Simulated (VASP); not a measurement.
# Li (I4/mmm) in VASP: single point with r2SCAN

Aim: the single point of Li with r2SCAN.

All numbers are computed with VASP 6.6.1; they aren't measurements. Logs are shortened: lines on timing, memory, paths and dates and some standing lists are left out, and cuts for length are marked.

**1. The cell of the first run**

It takes space group I4/mmm (No. 139, tetragonal). The conventional cell has a = 3.208 Å, b = 3.208 Å, c = 4.338 Å, α = 90.00°, β = 90.00°, γ = 90.00°. Li (site symmetry 4/mmm) has 12 Li at 3.14 to 3.21 Å within 4.1 Å.

**2. Single point, r2SCAN (strain +0.030 along x and y, -0.015 along z)**

POSCAR reads:

```
Li
1.0
    0.0000000000      2.2680600000      2.1689700000
    2.2680600000      0.0000000000      2.1689700000
    2.2680600000      2.2680600000      0.0000000000
Li
1
Direct
    0.0000000000      0.0000000000      0.0000000000
```

INCAR.step1 reads:

```
PREC = Accurate
ENCUT = 830
ISMEAR = 0
SIGMA = 0.15
LREAL = False
LASPH = True
NELM = 120
NBANDS = 8
GGA = PE
ALGO = Normal
EDIFF = 1E-5
LWAVE = True
LCHARG = False
GGA_COMPAT = False
```

INCAR.step2 reads:

```
PREC = Accurate
ENCUT = 830
EDIFF = 1E-6
ISMEAR = 0
SIGMA = 0.15
LREAL = False
LASPH = True
NELM = 120
ALGO = Normal
ISIF = 2
LWAVE = False
LCHARG = True
METAGGA = R2SCAN
LMIXTAU = True
LELF = True
LVHAR = True
NBANDS = 8
ISTART = 1
GGA_COMPAT = False
```

KPOINTS reads:

```
Automatic mesh
0
Gamma
  18 18 18
```

Potentials or basis: VASP PAW PBE potentials, release 64 (Li_sv).

The run is started by

```bash
$ cat potpaw_PBE.64/Li_sv/POTCAR > POTCAR
$ cp INCAR.step1 INCAR
$ mpirun -np 1 vasp_std > vasp.out
$ cp INCAR.step2 INCAR
$ mpirun -np 1 vasp_std > vasp.out
```

OUTCAR:

```text
PREC = Accurate
   ENCUT = 830
   EDIFF = 1E-6
   ISMEAR = 0
   LREAL = False
   LASPH = True
   NELM = 120
   ISIF = 2
   METAGGA = R2SCAN
   ISTART = 1

 ion  position               nearest neighbor table
   1  0.000  0.000  0.000-

  LATTYP: Found a body centered tetragonal cell.
 ALAT       =     3.2075212123
 C/A-ratio  =     1.3524275329

  Lattice vectors:

 A1 = (   0.0000000000,  -2.2680600000,  -2.1689700000)
 A2 = (   0.0000000000,   2.2680600000,  -2.1689700000)
 A3 = (   2.2680600000,   0.0000000000,   2.1689700000)

Analysis of symmetry for initial positions (statically):
=====================================================================
 Subroutine PRICEL returns:
 Original cell was already a primitive cell.

 Routine SETGRP: Setting up the symmetry group for a
 body centered tetragonal supercell.

 Subroutine GETGRP returns: Found 16 space group operations
 (whereof 16 operations were pure point group operations)
 out of a pool of 16 trial point group operations.

The static configuration has the point symmetry D_4h.

Analysis of symmetry for dynamics (positions and initial velocities):
=====================================================================
 Subroutine PRICEL returns:
 Original cell was already a primitive cell.

 Routine SETGRP: Setting up the symmetry group for a
 body centered tetragonal supercell.

 Subroutine GETGRP returns: Found 16 space group operations
 (whereof 16 operations were pure point group operations)
 out of a pool of 16 trial point group operations.

The dynamic configuration has the point symmetry D_4h.

 Subroutine INISYM returns: Found 16 space group operations
 (whereof 16 operations are pure point group operations),
 and found     1 'primitive' translations

----------------------------------------------------------------------------------------

                                     Primitive cell

  volume of cell :      22.3148

  direct lattice vectors                    reciprocal lattice vectors
     0.000000000  2.268060000  2.168970000    -0.220452722  0.220452722  0.230524166
     2.268060000  0.000000000  2.168970000     0.220452722 -0.220452722  0.230524166
     2.268060000  2.268060000  0.000000000     0.220452722  0.220452722 -0.230524166

  length of vectors
     3.138236292  3.138236292  3.207521212     0.387737277  0.387737277  0.387737277

  position of ions in fractional coordinates (direct lattice)
     0.000000000  0.000000000  0.000000000

  ion indices of the primitive-cell ions
   primitive index   ion index
                 1           1

----------------------------------------------------------------------------------------

 KPOINTS: Automatic mesh

Automatic generation of k-mesh.
 Grid dimensions read from file:
 generate k-points for:   18   18   18

 Generating k-lattice:

  Cartesian coordinates                     Fractional coordinates (reciprocal lattice)
    -0.012247373  0.012247373  0.012806898     0.055555556 -0.000000000  0.000000000
     0.012247373 -0.012247373  0.012806898    -0.000000000  0.055555556  0.000000000
     0.012247373  0.012247373 -0.012806898     0.000000000  0.000000000  0.055555556

  Length of vectors
     0.021540960  0.021540960  0.021540960

  Shift w.r.t. Gamma in fractional coordinates (k-lattice)
     0.000000000  0.000000000  0.000000000

 Subroutine IBZKPT returns following result:
 ===========================================

 Found    480 irreducible k-points:

 Following reciprocal coordinates:
            Coordinates               Weight
  0.000000  0.000000  0.000000      1.000000
  0.055556  0.000000  0.000000      8.000000
  0.111111  0.000000  0.000000      8.000000
  0.166667  0.000000  0.000000      8.000000
  0.222222  0.000000  0.000000      8.000000
  0.277778  0.000000  0.000000      8.000000
[... 16 lines left out ...]
 -0.277778  0.055556  0.000000      8.000000
 -0.222222  0.055556  0.000000      8.000000
 [... further k-points ...]
   k-points           NKPTS =    480   k-points in BZ     NKDIM =    480   number of bands    NBANDS=      8
   number of dos      NEDOS =    301   number of ions     NIONS =      1
   total plane-waves  NPLWV =  27000
   dimension x,y,z NGX =    30 NGY =   30 NGZ =   30
   dimension x,y,z NGXF=    60 NGYF=   60 NGZF=   60
   ions per type =               1
   NGX,Y,Z   is equivalent  to a cutoff of  15.89, 15.89, 15.55 a.u.
   NGXF,Y,Z  is equivalent  to a cutoff of  31.78, 31.78, 31.10 a.u.
 SYSTEM =  unknown system
   PREC   = accura    normal or accurate (medium, high low for compatibility)
   ISTART =      1    job   : 0-new  1-cont  2-samecut
   ICHARG =      0    charge: 1-file 2-atom 10-const
   ISPIN  =      1    spin polarized calculation?
   LNONCOLLINEAR =      F non collinear calculations
   LSORBIT =      F    spin-orbit coupling
   LASPH  =      T    aspherical Exc in radial PAW
   ENCUT  =  830.0 eV  61.00 Ry    7.81 a.u.   7.37  7.37  7.53*2*pi/ulx,y,z
   NELM   =    120;   NELMIN=  2; NELMDL=  0     # of ELM steps
   EDIFF  = 0.1E-05   stopping-criterion for ELM
   LREAL  =      F    real-space projection
   EDIFFG = 0.1E-04   stopping-criterion for IOM
   NSW    =      0    number of steps for IOM
   IBRION =     -1    ionic relax: 0-MD 1-quasi-New 2-CG
   NFREE  =      0    steps in history (QN), initial steepest desc. (CG)
   ISIF   =      2    stress and relaxation
   ISYM   =      2    0-nonsym 1-usesym 2-fastsym
   POTIM  = 0.5000    time-step for ionic-motion
   TEBEG  =    0.0;   TEEND  =   0.0 temperature during run
   PSTRESS=    0.0 pullay stress
   NELECT =       3.0000    total number of electrons
   NUPDOWN=      -1.0000    fix difference up-down
   EMIN   =  10.00;   EMAX   =-10.00  energy-range for DOS
   EFERMI =   0.00;   METHOD = LEGACY
   ISMEAR =     0;   SIGMA  =   0.15  broadening in eV -4-tet -1-fermi 0-gaus
   EFERMI_NEDOS =   21; number of points for ismear=-14 and -15
   IALGO  =     38    algorithm
   IMIX   =      4    mixing-type and parameters
     AMIX     =   0.40;   BMIX     =  1.00
     AMIX_MAG =   1.60;   BMIX_MAG =  1.00
  volume/ion in A,a.u.               =      22.31       150.59
  Fermi-wavevector in a.u.,A,eV,Ry     =   0.838657  1.584832  9.569597  0.703346
  Thomas-Fermi vector in A             =   1.952747
   LORBIT       =      0    0 simple, 1 ext, 2 COOP (PROOUT), +10 PAW based schemes
   METAGGA = R2SCAN    functional components
   LHFCALC =     F    Hartree Fock is set to
   AEXX    =    0.0000 exact exchange contribution
   IVDW    =     0    specifies the selected vdW correction
   LEPSILON=     F    determine dielectric tensor
   LRPA    =     F    only Hartree local field effects (RPA)
 non-spin polarized calculation
 Gauss-broadening in eV      SIGMA  =   0.15
  energy-cutoff  :      830.00
  volume of cell :       22.31
 maximum number of plane-waves:      1238
 NGX is ok and might be reduce to    30

 number of electron       3.0000000 magnetization

 Free energy of the ion-electron system (eV)
  ---------------------------------------------------
  ext. energy  EPLUGINS =         0.00000000
  ---------------------------------------------------
  free energy    TOTEN  =        -2.38524459 eV

  energy without entropy =       -2.38041880  energy(sigma->0) =       -2.38283170

 E-fermi :   0.4045     XC(G=0):  -7.1989

 val. band max:        0.3764675724   @ k =   0.5000   0.1111   0.3333
 cond. band min:       0.4066775953   @ k =  -0.0556   0.3889   0.3333
 fundamental gap:      0.0302100229
 Fermi energy:         0.4045125581

 k-point     1 :       0.0000    0.0000    0.0000
  band No.  band energies     occupation
      1     -47.9235      2.00000
      2      -3.3132      2.00000
      3      15.3438      0.00000
      4      15.4178      0.00000
      5      15.4178      0.00000
      6      18.5927      0.00000
      7      18.5927      0.00000
      8      18.7642      0.00000

 k-point     2 :       0.0556    0.0000    0.0000
  band No.  band energies     occupation
      1     -47.9231      2.00000
      2      -3.2554      2.00000
      3      14.6372      0.00000
      4      15.2270      0.00000
      5      15.2374      0.00000
      6      18.1923      0.00000
      7      18.8749      0.00000
      8      18.9493      0.00000

 k-point     3 :       0.1111    0.0000    0.0000
  band No.  band energies     occupation
      1     -47.9220      2.00000
      2      -3.0822      2.00000
      3      13.0019      0.00000
      4      14.8072      0.00000
      5      14.9296      0.00000
      6      18.1161      0.00000
      7      19.4787      0.00000
      8      19.5526      0.00000

 k-point     4 :       0.1667    0.0000    0.0000
  band No.  band energies     occupation
      1     -47.9202      2.00000
      2      -2.7936      2.00000
      3      11.1777      0.00000
      4      14.3536      0.00000
      5      14.5941      0.00000
      6      18.3027      0.00000
      7      19.6885      0.00000
      8      20.0407      0.00000

 k-point     5 :       0.2222    0.0000    0.0000
  band No.  band energies     occupation
      1     -47.9181      2.00000
      2      -2.3909      2.00000
      3       9.3904      0.00000
      4      13.9543      0.00000
      5      14.3060      0.00000
      6      18.5346      0.00000
      7      19.0600      0.00000
      8      19.6693      0.00000

 k-point     6 :       0.2778    0.0000    0.0000
  band No.  band energies     occupation
      1     -47.9159      2.00000
      2      -1.8776      2.00000
      3       7.7107      0.00000
      4      13.6394      0.00000
      5      14.0934      0.00000
      6      18.2500      0.00000
      7      18.5388      0.00000
      8      19.1221      0.00000

 k-point     7 :       0.3333    0.0000    0.0000
  band No.  band energies     occupation
      1     -47.9137      2.00000
      2      -1.2634      2.00000
      3       6.1746      0.00000
      4      13.4141      0.00000
      5      13.9592      0.00000
      6      17.5359      0.00000
      7      18.1813      0.00000
      8      18.7008      0.00000
[... 133 lines left out ...]
 k-point    20 :      -0.4444    0.0556    0.0000
  band No.  band energies     occupation
      1     -47.9105      2.00000
      2       0.3063      1.64575
      3       3.5640      0.00000
      4      13.0222      0.00000
      5      13.4419      0.00000
      6      16.0887      0.00000
      7      16.8811      0.00000
      8      19.7413      0.00000

 k-point    21 :      -0.3889    0.0556    0.0000
  band No.  band energies     occupation
      1     -47.9114      2.00000
      2      -0.3123      2.00000
      3       4.5043      0.00000
      4      13.2544      0.00000
      5      13.3325      0.00000
      6      16.3790      0.00000
      7      16.9057      0.00000
      8      19.9221      0.00000

 k-point    22 :      -0.3333    0.0556    0.0000
  band No.  band energies     occupation
      1     -47.9130      2.00000
      2      -1.0108      2.00000
      3       5.7881      0.00000
      4      13.1531      0.00000
      5      13.6926      0.00000
      6      16.8329      0.00000
      7      17.1541      0.00000
      8      19.9603      0.00000

 k-point    23 :      -0.2778    0.0556    0.0000
  band No.  band energies     occupation
      1     -47.9150      2.00000
      2      -1.6524      2.00000
      3       7.2724      0.00000
      4      13.1571      0.00000
      5      14.0858      0.00000
      6      17.4191      0.00000
      7      17.6287      0.00000
      8      19.7060      0.00000

 k-point    24 :      -0.2222    0.0556    0.0000
  band No.  band energies     occupation
      1     -47.9172      2.00000
      2      -2.1978      2.00000
      3       8.9058      0.00000
      4      13.2746      0.00000
      5      14.5020      0.00000
      6      18.0465      0.00000
      7      18.3004      0.00000
      8      19.3774      0.00000

 [... further k-points ...]

------------------------ aborting loop because EDIFF is reached ----------------------------------------

  FORCE on cell =-STRESS in cart. coord.  units (eV):
  Direction    XX          YY          ZZ          XY          YZ          ZX
  --------------------------------------------------------------------------------------
  -------------------------------------------------------------------------------------
  Total       -0.1333426     -0.1333426     -0.1182823      0.0000000      0.0000000      0.0000000
  in kB       -9.5738543     -9.5738543     -8.4925430      0.0000000      0.0000000      0.0000000
  external PRESSURE =      -9.2134172 kB  Pullay stress =       0.0000000 kB

 VOLUME and BASIS-vectors are now :
 -----------------------------------------------------------------------------
  energy-cutoff  :      830.00
  volume of cell :       22.31
      direct lattice vectors                 reciprocal lattice vectors
     0.000000000  2.268060000  2.168970000    -0.220452722  0.220452722  0.230524166
     2.268060000  0.000000000  2.168970000     0.220452722 -0.220452722  0.230524166
     2.268060000  2.268060000  0.000000000     0.220452722  0.220452722 -0.230524166

 POSITION                                       TOTAL-FORCE (eV/Angst)
 -----------------------------------------------------------------------------------
      0.00000      0.00000      0.00000        -0.000000     -0.000000      0.000000
 -----------------------------------------------------------------------------------
    total drift:                               -0.000000     -0.000000     -0.000000

  FREE ENERGIE OF THE ION-ELECTRON SYSTEM (eV)
  ---------------------------------------------------
  free  energy   TOTEN  =        -2.3852445942 eV

  energy  without entropy=       -2.3804187974  energy(sigma->0) =       -2.38283170
```

Wall time 12 min (1 thread of Oxide Virtual Turin-like, shared host); peak memory 0.23 GiB.

Results:

| Quantity | Value |
| --- | --- |
| Free energy | -2.3852 eV |
| Pressure | -0.9 GPa |
| Band gap on the k mesh | zero (an odd number of electrons rules out a gap without spin polarisation) |

Caveat: the cell differs from its parent crystal (strain +0.030 along x and y, -0.015 along z); the PAW data sets were made with another functional, which shifts forces and pressure a little.

The gap in the log of VASP goes by the Fermi energy; the results here count the filled bands.